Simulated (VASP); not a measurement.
A run of VASP 6.6.1 is set up as follows.

File INCAR:

```
SYSTEM = Si24O47
PREC     = Accurate       ! precision mode
ENCUT    = 520            ! plane-wave cutoff, eV
EDIFF    = 1E-6           ! SCF threshold, eV
ISMEAR   = -1             ! smearing method
SIGMA    = 0.05           ! smearing width, eV
LREAL    = Auto         
LASPH    = .True.         ! aspherical terms in the spheres
NELM     = 120            ! most SCF steps
ALGO     = Normal         ! electronic algorithm
ISIF     = 2              ! what is computed and relaxed
LWAVE    = .False.        ! write WAVECAR
LCHARG   = .False.        ! write CHGCAR
GGA      = PS             ! functional
NBANDS   = 230            ! bands
NELECT   = 376.0        
ISYM     = -1           
GGA_COMPAT= .False.
```

The input KPOINTS:

```
explicit points
1
Reciprocal
  0.25000000   0.25000000   0.25000000 1
```

Contents of POSCAR:

```
Si24O47
1.0
    9.9016390000      0.0000000000      0.0000000000
   -4.9508190000      8.5750710000      0.0000000000
    0.0000000000      0.0000000000     10.8858800000
Si O
24 47
Direct
    0.2454730000      0.0106690000      0.1613510000
    0.2339590000      0.9867010000      0.6728210000
    0.2419570000      0.5143200000      0.1640680000
    0.2126660000      0.4987670000      0.6835970000
    0.7297910000      0.0035980000      0.1725410000
    0.7316350000      0.9916460000      0.6672490000
    0.7561810000      0.5203940000      0.1589920000
    0.7306240000      0.4908770000      0.6605580000
    0.0087220000      0.2444340000      0.3276150000
    0.9876930000      0.2214220000      0.8456130000
    0.0148200000      0.7484770000      0.3354480000
    0.9867950000      0.7288720000      0.8336050000
    0.5809370000      0.1961200000      0.2514130000
    0.4943890000      0.2354530000      0.8334850000
    0.5031950000      0.7372320000      0.3390210000
    0.4903140000      0.7359650000      0.8339240000
    0.2670670000      0.2742140000      0.0010880000
    0.1981420000      0.2443820000      0.5233260000
    0.2544710000      0.7670850000      0.9951190000
    0.2642680000      0.7588530000      0.5059620000
    0.7615910000      0.2761480000      0.0028270000
    0.7748860000      0.2590710000      0.4992470000
    0.7553490000      0.7700990000      0.9978840000
    0.7684470000      0.7615130000      0.4990530000
    0.2258240000      0.1558820000      0.1168730000
    0.2057400000      0.1206250000      0.6051730000
    0.2108470000      0.6486290000      0.1106920000
    0.1868000000      0.6265680000      0.6132180000
    0.6869710000      0.1536740000      0.1353570000
    0.7074290000      0.1268130000      0.6044930000
    0.7084110000      0.6441740000      0.1092010000
    0.6978120000      0.6199080000      0.5977900000
    0.4000870000      0.0689900000      0.2491140000
    0.3592040000      0.0690210000      0.7813680000
    0.3776450000      0.5817840000      0.2677500000
    0.3532550000      0.5708500000      0.7805010000
    0.8767460000      0.0862980000      0.2636450000
    0.8602630000      0.0644030000      0.7770920000
    0.8863450000      0.5926190000      0.2648350000
    0.8548240000      0.5671740000      0.7720670000
    0.4268830000      0.3059950000      0.9347820000
    0.4256490000      0.7753790000      0.4552190000
    0.4189700000      0.8027310000      0.9354560000
    0.9447410000      0.2880560000      0.4507360000
    0.9072980000      0.2591400000      0.9621210000
    0.9346550000      0.7945660000      0.4451370000
    0.9159810000      0.7972020000      0.9361260000
    0.1428930000      0.2070080000      0.3852520000
    0.1273770000      0.1994540000      0.8994800000
    0.1435520000      0.7111400000      0.3924570000
    0.1156760000      0.6931720000      0.8937990000
    0.6611280000      0.1964710000      0.3786050000
    0.6245200000      0.2066530000      0.9031520000
    0.6451760000      0.7144990000      0.3862340000
    0.6197440000      0.7035240000      0.8955940000
    0.0812090000      0.3824740000      0.2292650000
    0.0536350000      0.3634480000      0.7454760000
    0.0937080000      0.8928900000      0.2395730000
    0.0668490000      0.8588790000      0.7253990000
    0.6044450000      0.3632540000      0.2128820000
    0.5688380000      0.3524790000      0.7177680000
    0.5720100000      0.8847830000      0.2423990000
    0.5661190000      0.8599820000      0.7222350000
    0.2891650000      0.4374670000      0.0527490000
    0.2630380000      0.4132390000      0.5745390000
    0.2737090000      0.9307590000      0.0423070000
    0.3007200000      0.9235630000      0.5661760000
    0.8160020000      0.4504180000      0.0481630000
    0.7915910000      0.4182190000      0.5534030000
    0.7705330000      0.9317330000      0.0554670000
    0.7985560000      0.9221790000      0.5636940000
```

Potentials or basis: VASP PAW PBE potentials, release 64 (Si, O).

Launch:

```console
$ cat potpaw_PBE.64/Si/POTCAR potpaw_PBE.64/O/POTCAR > POTCAR
$ mpirun -np 1 vasp_std > vasp.out
```

Question: Estimate the largest force.

Answer: 0.100 eV/Å.

Forces on the atoms (eV/Å):
```
Si  -0.033  0.005  0.039
Si  -0.028  0.063 -0.017
Si  -0.017 -0.001  0.011
Si   0.003 -0.023 -0.028
Si  -0.016  0.053 -0.041
Si  -0.006  0.008 -0.008
Si  -0.013  0.013  0.003
Si  -0.017 -0.021 -0.020
Si   0.048 -0.030 -0.009
Si  -0.001 -0.023  0.020
Si   0.005 -0.014 -0.001
Si  -0.013 -0.009 -0.011
Si   0.035 -0.041  0.005
Si   0.025 -0.024  0.002
Si   0.010 -0.004 -0.001
Si   0.001 -0.017 -0.011
Si   0.010  0.020  0.002
Si   0.026 -0.032 -0.003
Si  -0.005  0.015 -0.002
Si   0.019  0.011  0.013
Si   0.018 -0.036  0.037
Si   0.008  0.006  0.005
Si  -0.003  0.031  0.015
Si   0.006  0.013  0.001
O   -0.018  0.016  0.014
O    0.047 -0.062  0.049
O   -0.019  0.014  0.007
O   -0.035  0.019 -0.002
O   -0.015  0.007  0.001
O   -0.013 -0.003  0.017
O   -0.028  0.017  0.009
O   -0.020  0.009  0.005
O   -0.029 -0.041  0.008
O    0.002 -0.014  0.013
O   -0.001 -0.027  0.001
O    0.015 -0.006  0.026
O    0.004 -0.006  0.012
O   -0.004 -0.026 -0.004
O    0.010 -0.003  0.016
O    0.005 -0.015  0.025
O    0.016  0.016  0.015
O    0.013  0.008  0.010
O    0.016  0.017  0.010
O    0.006  0.007  0.042
O    0.039  0.000  0.003
O    0.014  0.009  0.013
O    0.023  0.012  0.007
O   -0.005 -0.021 -0.098
O    0.024 -0.012 -0.007
O    0.012 -0.011 -0.018
O    0.024 -0.025 -0.003
O    0.021  0.002  0.011
O   -0.020 -0.016 -0.023
O    0.027 -0.007 -0.011
O    0.010 -0.019 -0.012
O   -0.007  0.019 -0.024
O   -0.020 -0.003 -0.006
O   -0.016 -0.003 -0.008
O   -0.035 -0.024  0.000
O   -0.034  0.022 -0.007
O   -0.010 -0.002 -0.020
O   -0.044 -0.022  0.014
O   -0.020 -0.015 -0.006
O    0.003  0.015 -0.022
O   -0.021  0.093  0.030
O    0.003  0.014 -0.026
O    0.015  0.011 -0.025
O   -0.003  0.051  0.005
O   -0.014  0.033  0.002
O    0.012 -0.008 -0.035
O    0.002  0.021 -0.014
```

Caveat: the cell carries a net charge on a neutralising background, which shifts energy and pressure; the PAW data sets were made with another functional, which shifts forces and pressure a little.

Timing: the PBEsol single point behind this (71 atoms in its input) needed 9.9 min on one MPI rank of Intel Xeon Platinum 8259CL (Skylake/Cascade Lake). The host was shared with other jobs.
